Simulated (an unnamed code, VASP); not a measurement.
**One calculation of BeTe, two programs**

POSCAR

```
BeTe
1.0
    0.0000000000      2.7154786804      2.7154786804
    2.7154786804      0.0000000000      2.7154786804
    2.7154786804      2.7154786804      0.0000000000
Be Te
1 1
Direct
    0.0000000000      0.0000000000      0.0000000000
    0.2500000000      0.2500000000      0.2500000000
```

INCAR.step1

```
SYSTEM = BeTe
ALGO = Normal ; EDIFF = 1E-4
ENCUT = 520 ; GGA = PE
GGA_COMPAT = .FALSE. ; ISMEAR = 0
LASPH = .TRUE. ; LCHARG = .FALSE.
LREAL = .FALSE. ; LSORBIT = .TRUE.
LWAVE = .TRUE. ; MAGMOM = 0 0 0 0 0 0
NBANDS = 20 ; NELM = 150
PREC = Accurate ; SIGMA = 0.01
```

The input INCAR.step2:

```
SYSTEM = BeTe
ALGO = Normal ; EDIFF = 1E-7
ENCUT = 520 ; GGA_COMPAT = .FALSE.
ISIF = 2 ; ISMEAR = 0
ISTART = 1 ; LASPH = .TRUE.
LCHARG = .FALSE. ; LMIXTAU = .TRUE.
LORBIT = 11 ; LORBMOM = .TRUE.
LREAL = .FALSE. ; LSORBIT = .TRUE.
LWAVE = .FALSE. ; MAGMOM = 0 0 0 0 0 0
METAGGA = R2SCAN ; NBANDS = 20
NELM = 150 ; PREC = Accurate
SIGMA = 0.01
```

Contents of KPOINTS:

```
k-points
0
G
  8 8 8
  0 0 0
```

Input for the unnamed code:

```yaml
crystal:
  lattice:
    - [0.0, 2.7154786804, 2.7154786804]
    - [2.7154786804, 0.0, 2.7154786804]
    - [2.7154786804, 2.7154786804, 0.0]
  atoms:
    - { symbol: Be, position: [0.0, 0.0, 0.0] }
    - { symbol: Te, position: [0.25, 0.25, 0.25] }
kpoints:
  mp_grid: { grid: [8, 8, 8] }
  band_path:
    path:
      - [0.0, 0.0, 0.0]
      - [-0.5, -0.5, 0.0]
      - [-0.375, -0.375, 0.25]
      - [-0.375, 0.0, 0.375]
      - [0.0, 0.0, 0.5]
      - [-0.5, -0.25, 0.25]
      - [0.0, 0.5, 0.5]
    npoints: 1
hamiltonian:
  xc: r2scan
scf:
  occupations: { method: fixed }
  n_extra_bands: 8
magnetization:
  noncollinear: true
  spin_orbit: true
output:
  forces: true
  stress: true
  eigenvalues: true
```

Change from the starting cell: hydrostatic strain -4.0%.

Alike in both runs: task single point; functional r2SCAN; k mesh 8 × 8 × 8; non-collinear spin, spin-orbit coupling.

```csv
,VASP,unnamed code
version,VASP 6.6.1,unnamed code
potentials or method,"VASP PAW PBE potentials, release 64 (Be, Te)","plane waves, PAW"
plane-wave cutoff (eV),520,500
occupations,"gaussian, width 0.01 eV",fixed
valence electrons in the cell,8,18
```

|  | VASP | unnamed code | unnamed code less VASP |
| --- | --- | --- | --- |
| pressure (GPa) | 9.6 | 9.2 | -0.34 |

VASP's potentials were made for PBE, not for r2SCAN. VASP's potentials hold 8 valence electrons a cell and the unnamed code's 18, so a difference there can come from the potentials and not from the codes.

Run times:

- unnamed code: 8.7 s of wall time on 1 NVIDIA H100 GPU, with 2 threads of an AMD EPYC 7R13 (Zen 3).

Each time is that of a single run on a shared host, so it is rough. A run may also have computed things that aren't shown. The unnamed code was a development build. These times show the scale of the cost.
